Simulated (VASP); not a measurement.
# Fe (Pm-3m) in VASP: notebook, part 2 of 2

VASP 6.6.1.

### 4 Single point, r2SCAN

This run uses another cell than the first one, of 11.23 Å³/atom, 1.087 times its volume.

Input file POSCAR:

```
Fe
1.0
    2.2391755298      0.0000000000      0.0000000000
    0.0000000000      2.2391755298      0.0000000000
    0.0000000000      0.0000000000      2.2391755298
Fe
1
Direct
    0.0000000000      0.0000000000      0.0000000000
```

Input file INCAR.step1:

```
SYSTEM = Fe
  ALGO = Normal
  EDIFF = 1E-4
  ENCUT = 520
  GGA = PE
  ISMEAR = -1
  LASPH = .True.
  LCHARG = .False.
  LREAL = .False.
  LWAVE = .True.
  NBANDS = 10
  NELM = 60
  PREC = Accurate
  SIGMA = 0.1
```

Input file INCAR.step2:

```
SYSTEM = Fe
  ALGO = Normal
  EDIFF = 1E-7
  ENCUT = 520
  ISIF = 2
  ISMEAR = -1
  ISTART = 1
  LASPH = .True.
  LCHARG = .False.
  LMIXTAU = .True.
  LREAL = .False.
  LWAVE = .False.
  METAGGA = R2SCAN
  NBANDS = 10
  NELM = 60
  PREC = Accurate
  SIGMA = 0.1
```

Input file KPOINTS:

```
k-points
0
Gamma
  16 16 16
  0 0 0
```

Potentials or basis: VASP PAW PBE potentials, release 64 (Fe).

Launch:

```bash
> cat potpaw_PBE.64/Fe/POTCAR > POTCAR
> cp INCAR.step1 INCAR
> mpirun -np 1 vasp_std > vasp.out
> cp INCAR.step2 INCAR
> mpirun -np 1 vasp_std > vasp.out
```

OUTCAR:

```text
SYSTEM = Fe
   EDIFF = 1E-7
   ENCUT = 520
   ISIF = 2
   ISMEAR = -1
   ISTART = 1
   LASPH = .True.
   LREAL = .False.
   METAGGA = R2SCAN
   NELM = 60
   PREC = Accurate

 ion  position               nearest neighbor table
   1  0.000  0.000  0.000-

  LATTYP: Found a simple cubic cell.
 ALAT       =     2.2391755298

  Lattice vectors:

 A1 = (   2.2391755298,   0.0000000000,   0.0000000000)
 A2 = (   0.0000000000,   2.2391755298,   0.0000000000)
 A3 = (   0.0000000000,   0.0000000000,   2.2391755298)

Analysis of symmetry for initial positions (statically):
=====================================================================
 Subroutine PRICEL returns:
 Original cell was already a primitive cell.

 Routine SETGRP: Setting up the symmetry group for a
 simple cubic supercell.

 Subroutine GETGRP returns: Found 48 space group operations
 (whereof 48 operations were pure point group operations)
 out of a pool of 48 trial point group operations.

The static configuration has the point symmetry O_h .

Analysis of symmetry for dynamics (positions and initial velocities):
=====================================================================
 Subroutine PRICEL returns:
 Original cell was already a primitive cell.

 Routine SETGRP: Setting up the symmetry group for a
 simple cubic supercell.

 Subroutine GETGRP returns: Found 48 space group operations
 (whereof 48 operations were pure point group operations)
 out of a pool of 48 trial point group operations.

The dynamic configuration has the point symmetry O_h .

 Subroutine INISYM returns: Found 48 space group operations
 (whereof 48 operations are pure point group operations),
 and found     1 'primitive' translations

----------------------------------------------------------------------------------------

                                     Primitive cell

  volume of cell :      11.2270

  direct lattice vectors                    reciprocal lattice vectors
     2.239175530  0.000000000  0.000000000     0.446592948  0.000000000  0.000000000
     0.000000000  2.239175530  0.000000000     0.000000000  0.446592948  0.000000000
     0.000000000  0.000000000  2.239175530     0.000000000  0.000000000  0.446592948

  length of vectors
     2.239175530  2.239175530  2.239175530     0.446592948  0.446592948  0.446592948

  position of ions in fractional coordinates (direct lattice)
     0.000000000  0.000000000  0.000000000

  ion indices of the primitive-cell ions
   primitive index   ion index
                 1           1

----------------------------------------------------------------------------------------

 KPOINTS: k-points

Automatic generation of k-mesh.
 Grid dimensions read from file:
 generate k-points for:   16   16   16

 Generating k-lattice:

  Cartesian coordinates                     Fractional coordinates (reciprocal lattice)
     0.027912059  0.000000000  0.000000000     0.062500000  0.000000000  0.000000000
     0.000000000  0.027912059  0.000000000     0.000000000  0.062500000  0.000000000
     0.000000000  0.000000000  0.027912059     0.000000000  0.000000000  0.062500000

  Length of vectors
     0.027912059  0.027912059  0.027912059

  Shift w.r.t. Gamma in fractional coordinates (k-lattice)
     0.000000000  0.000000000  0.000000000

 Subroutine IBZKPT returns following result:
 ===========================================

 Found    165 irreducible k-points:

 Following reciprocal coordinates:
            Coordinates               Weight
  0.000000  0.000000  0.000000      1.000000
  0.062500  0.000000  0.000000      6.000000
  0.125000  0.000000  0.000000      6.000000
  0.187500  0.000000  0.000000      6.000000
  0.250000  0.000000  0.000000      6.000000
  0.312500  0.000000  0.000000      6.000000
[... 16 lines left out ...]
  0.437500  0.125000  0.000000     24.000000
  0.500000  0.125000  0.000000     12.000000
 [... further k-points ...]
   k-points           NKPTS =    165   k-points in BZ     NKDIM =    165   number of bands    NBANDS=     10
   number of dos      NEDOS =    301   number of ions     NIONS =      1
   total plane-waves  NPLWV =   5832
   dimension x,y,z NGX =    18 NGY =   18 NGZ =   18
   dimension x,y,z NGXF=    36 NGYF=   36 NGZF=   36
   ions per type =               1
   NGX,Y,Z   is equivalent  to a cutoff of  13.36, 13.36, 13.36 a.u.
   NGXF,Y,Z  is equivalent  to a cutoff of  26.73, 26.73, 26.73 a.u.
 SYSTEM =  Fe
   PREC   = accura    normal or accurate (medium, high low for compatibility)
   ISTART =      1    job   : 0-new  1-cont  2-samecut
   ICHARG =      0    charge: 1-file 2-atom 10-const
   ISPIN  =      1    spin polarized calculation?
   LNONCOLLINEAR =      F non collinear calculations
   LSORBIT =      F    spin-orbit coupling
   LASPH  =      T    aspherical Exc in radial PAW
   ENCUT  =  520.0 eV  38.22 Ry    6.18 a.u.   4.16  4.16  4.16*2*pi/ulx,y,z
   NELM   =     60;   NELMIN=  2; NELMDL=  0     # of ELM steps
   EDIFF  = 0.1E-06   stopping-criterion for ELM
   LREAL  =      F    real-space projection
   EDIFFG = 0.1E-05   stopping-criterion for IOM
   NSW    =      0    number of steps for IOM
   IBRION =     -1    ionic relax: 0-MD 1-quasi-New 2-CG
   NFREE  =      0    steps in history (QN), initial steepest desc. (CG)
   ISIF   =      2    stress and relaxation
   ISYM   =      2    0-nonsym 1-usesym 2-fastsym
   POTIM  = 0.5000    time-step for ionic-motion
   TEBEG  =    0.0;   TEEND  =   0.0 temperature during run
   PSTRESS=    0.0 pullay stress
   NELECT =       8.0000    total number of electrons
   NUPDOWN=      -1.0000    fix difference up-down
   EMIN   =  10.00;   EMAX   =-10.00  energy-range for DOS
   EFERMI =   0.00;   METHOD = LEGACY
   ISMEAR =    -1;   SIGMA  =   0.10  broadening in eV -4-tet -1-fermi 0-gaus
   EFERMI_NEDOS =   21; number of points for ismear=-14 and -15
   IALGO  =     38    algorithm
   IMIX   =      4    mixing-type and parameters
     AMIX     =   0.40;   BMIX     =  1.00
     AMIX_MAG =   1.60;   BMIX_MAG =  1.00
  volume/ion in A,a.u.               =      11.23        75.76
  Fermi-wavevector in a.u.,A,eV,Ry     =   1.462233  2.763220 29.090976  2.138126
  Thomas-Fermi vector in A             =   2.578471
   LORBIT       =      0    0 simple, 1 ext, 2 COOP (PROOUT), +10 PAW based schemes
   METAGGA = R2SCAN    functional components
   LHFCALC =     F    Hartree Fock is set to
   AEXX    =    0.0000 exact exchange contribution
   IVDW    =     0    specifies the selected vdW correction
   LEPSILON=     F    determine dielectric tensor
   LRPA    =     F    only Hartree local field effects (RPA)
 non-spin polarized calculation
  energy-cutoff  :      520.00
  volume of cell :       11.23
 maximum number of plane-waves:       320
 NGX is ok and might be reduce to    18
   NGX =  9   NGY =  9   NGZ =  9

 number of electron       8.0000010 magnetization

 Free energy of the ion-electron system (eV)
  ---------------------------------------------------
  ext. energy  EPLUGINS =         0.00000000
  ---------------------------------------------------
  free energy    TOTEN  =       -12.65725125 eV

  energy without entropy =      -12.58601612  energy(sigma->0) =      -12.62163368

 E-fermi :   6.1194     XC(G=0): -14.1841

 val. band max:        6.1183188532   @ k =   0.3125   0.2500   0.1250
 cond. band min:       6.1304790927   @ k =   0.2500   0.2500   0.1250
 fundamental gap:      0.0121602394
 Fermi energy:         6.1194382894

 k-point     1 :       0.0000    0.0000    0.0000
  band No.  band energies     occupation
      1      -2.8214      2.00000
      2       1.8743      2.00000
      3       1.8743      2.00000
      4       7.1918      0.00004
      5       7.1918      0.00004
      6       7.1918      0.00004
      7      28.4873      0.00000
      8      28.4873      0.00000
      9      28.4873      0.00000
     10      32.3337      0.00000

 k-point     2 :       0.0625    0.0000    0.0000
  band No.  band energies     occupation
      1      -2.6851      2.00000
      2       1.8999      2.00000
      3       1.9580      2.00000
      4       7.1188      0.00009
      5       7.1188      0.00009
      6       7.1976      0.00004
      7      26.7786      0.00000
      8      28.6780      0.00000
      9      28.6780      0.00000
     10      32.3161      0.00000
[... 274 lines left out ...]
 k-point    24 :       0.5000    0.1250    0.0000
  band No.  band energies     occupation
      1       2.2938      2.00000
      2       2.9871      2.00000
      3       3.3709      2.00000
      4       5.5262      1.99471
      5       6.9847      0.00035
      6       7.1058      0.00010
      7      12.3699      0.00000
      8      29.3222      0.00000
      9      33.3759      0.00000
     10      34.4100      0.00000

 [... further k-points ...]
[... 5 lines left out ...]
  --------------------------------------------------------------------------------------
  -------------------------------------------------------------------------------------
  Total        0.0229208      0.0229208      0.0229208     -0.0000000      0.0000000     -0.0000000
  in kB        3.2709624      3.2709624      3.2709624     -0.0000000      0.0000000     -0.0000000
  external PRESSURE =       3.2709624 kB  Pullay stress =       0.0000000 kB

 VOLUME and BASIS-vectors are now :
 -----------------------------------------------------------------------------
  energy-cutoff  :      520.00
  volume of cell :       11.23
      direct lattice vectors                 reciprocal lattice vectors
     2.239175530  0.000000000  0.000000000     0.446592948  0.000000000  0.000000000
     0.000000000  2.239175530  0.000000000     0.000000000  0.446592948  0.000000000
     0.000000000  0.000000000  2.239175530     0.000000000  0.000000000  0.446592948

 POSITION                                       TOTAL-FORCE (eV/Angst)
 -----------------------------------------------------------------------------------
      0.00000      0.00000      0.00000         0.000000      0.000000      0.000000
 -----------------------------------------------------------------------------------
    total drift:                               -0.000000      0.000000      0.000000

  FREE ENERGIE OF THE ION-ELECTRON SYSTEM (eV)
  ---------------------------------------------------
  free  energy   TOTEN  =       -12.6572512528 eV

  energy  without entropy=      -12.5860161155  energy(sigma->0) =      -12.62163368
```

OSZICAR.step1:

```text
N       E                     dE             d eps       ncg     rms          rms(c)
DAV:   1     0.195883972399E+02    0.19588E+02   -0.43747E+03  3404   0.103E+03
DAV:   2    -0.762580511940E+01   -0.27214E+02   -0.26013E+02  3330   0.136E+02
DAV:   3    -0.817094509845E+01   -0.54514E+00   -0.54040E+00  3822   0.242E+01
DAV:   4    -0.817343277380E+01   -0.24877E-02   -0.24872E-02  3700   0.152E+00
DAV:   5    -0.817345159125E+01   -0.18817E-04   -0.18818E-04  3660   0.125E-01    0.100E+01
DAV:   6    -0.727739209821E+01    0.89606E+00   -0.87844E+00  3606   0.445E+01    0.191E+00
DAV:   7    -0.719257012618E+01    0.84822E-01   -0.55964E-01  3618   0.113E+01    0.100E+00
DAV:   8    -0.718174992715E+01    0.10820E-01   -0.83335E-03  4818   0.735E-01    0.350E-01
DAV:   9    -0.718018502608E+01    0.15649E-02   -0.15596E-03  4402   0.256E-01    0.569E-02
DAV:  10    -0.718015854848E+01    0.26478E-04   -0.18567E-05  1854   0.419E-02
   1 F= -.71801585E+01 E0= -.71438098E+01  d E =-.726975E-01
```

Wall time 28 s (1 thread of Intel Xeon 6975P-C (Granite Rapids), shared host); peak memory 0.13 GiB.

Results:

| Item | Value |
| --- | --- |
| Free energy | -12.6573 eV |
| Pressure | 0.3 GPa |
| Band gap on the k mesh | zero (band 4 reaches 8.33 eV, above the bottom of band 5 at 5.38 eV) |

Caveat: the PAW data sets were made with another functional, which shifts forces and pressure a little; the run has no spin polarisation. Spin polarisation is off, so any magnetic state and its effect on volume and gap are missing.

### 5 Overview

```csv
cell,gap on the mesh (eV),pressure (GPa)
"a = 2.178 Å, 1 atom",none,23.3
"a = 2.209 Å, 1 atom",none,10.7
"a = 2.239 Å, 1 atom",none,0.3
```

Alike in all rows: task single point; level r2SCAN; potentials or basis VASP PAW PBE potentials, release 64 (Fe); no spin polarisation; k mesh 16 × 16 × 16; cutoff (eV) 520; smearing fermi-dirac 0.1 eV.

Caveats: the PAW data sets were made with another functional, which shifts forces and pressure a little; the run has no spin polarisation.

Absolute energies hang on the potentials; compare differences alone.
